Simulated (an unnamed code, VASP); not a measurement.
Li3SeF: VASP beside the unnamed code

Contents of INCAR:

```
PREC = Accurate ; ENCUT = 600
EDIFF = 1E-6 ; ISMEAR = 0
SIGMA = 0.1 ; LREAL = F
LASPH = T ; NELM = 80
ALGO = Normal ; ISIF = 3
LWAVE = F ; LCHARG = F
GGA = PE ; IBRION = 2
NSW = 90 ; EDIFFG = -0.04
```

KPOINTS

```
Automatic mesh
0
Gamma
  6 6 4
```

Contents of POSCAR:

```
Li3SeF
1.0
    4.6652593700      0.0000000000      0.0000000000
   -2.3326296900      4.0402331300      0.0000000000
    0.0000000000      0.0000000000      3.7824481600
Li Se F
3 1 1
Direct
    0.5000000000      0.0000000000      0.0000000000
    0.0000000000      0.5000000000      0.0000000000
    0.5000000000      0.5000000000      0.0000000000
    0.0000000000      0.0000000000      0.5000000000
    0.0000000000      0.0000000000      0.0000000000
```

Input for the unnamed code:

```yaml
crystal:
  lattice:
    - [4.66525937, 0.0, 0.0]
    - [-2.33262969, 4.04023313, 0.0]
    - [0.0, 0.0, 3.78244816]
  atoms:
    - { symbol: Li, position: [0.5, 0.0, 0.0] }
    - { symbol: Li, position: [0.0, 0.5, 0.0] }
    - { symbol: Li, position: [0.5, 0.5, 0.0] }
    - { symbol: Se, position: [0.0, 0.0, 0.5] }
    - { symbol: F, position: [0.0, 0.0, 0.0] }
basis:
  ecutwfc: 420
kpoints:
  mp_grid: { grid: [6, 6, 4] }
hamiltonian:
  xc: pbe
scf:
  occupations: { method: gaussian, width: 0.1 }
  lower_state_search: "off"
output:
  forces: true
  stress: true
  eigenvalues: true
relax:
  adjacent_minimum: "off"
  f_tol: 0.04
  max_steps: 70
  cell: { stress_tol: 0.4 }
```

Alike in both runs: task relaxation of cell and atoms; functional PBE; k mesh 6 × 6 × 4; occupations gaussian, width 0.1 eV; no spin polarisation.

```csv
,VASP,unnamed code
version,VASP 6.6.1,unnamed code
potentials or method,"VASP PAW PBE potentials, release 64 (Li_sv, Se, F), cutoff 600 eV","scalar-relativistic, plane waves, PAW"
valence electrons in the cell,22,32
```

The unnamed code gave:

```
gap on the k mesh at the Fermi level, each at its own relaxed structure (eV) : none
relaxed volume (Å³/atom)                                                     : 20.95
relaxed cell length with the largest relative difference (Å)                 : 4.802
```

Task: Estimate VASP's values.

Result: gap on the k mesh at the Fermi level, each at its own relaxed structure (eV): none; relaxed volume (Å³/atom): 20.49; relaxed cell length with the largest relative difference (Å): 4.641.

A gap of «none» marks a metal or a gap that the smearing closes. VASP's potentials hold 22 valence electrons a cell and the unnamed code's 32, so a difference there can come from the potentials and not from the codes.

The k mesh is coarse, so the values compare programs but aren't converged. Noted on VASP's run: the cutoff is short for stress, so the pressure is rough; the volume moved by over 15 %.

Time and hardware:

- unnamed code: 25 s of wall time on 1 thread of an Arm Neoverse V2, started by `dft run input.yaml --threads 1 --pin off --max-ram 2048MiB --backend cpu --events-out ev --progress --plain --runs-dir out`.

Each run was timed once on a host shared with other jobs, which can slow it. The unnamed code's time covers its whole relaxation, of 11 steps. The unnamed code was a development build. These times show the scale of the cost.
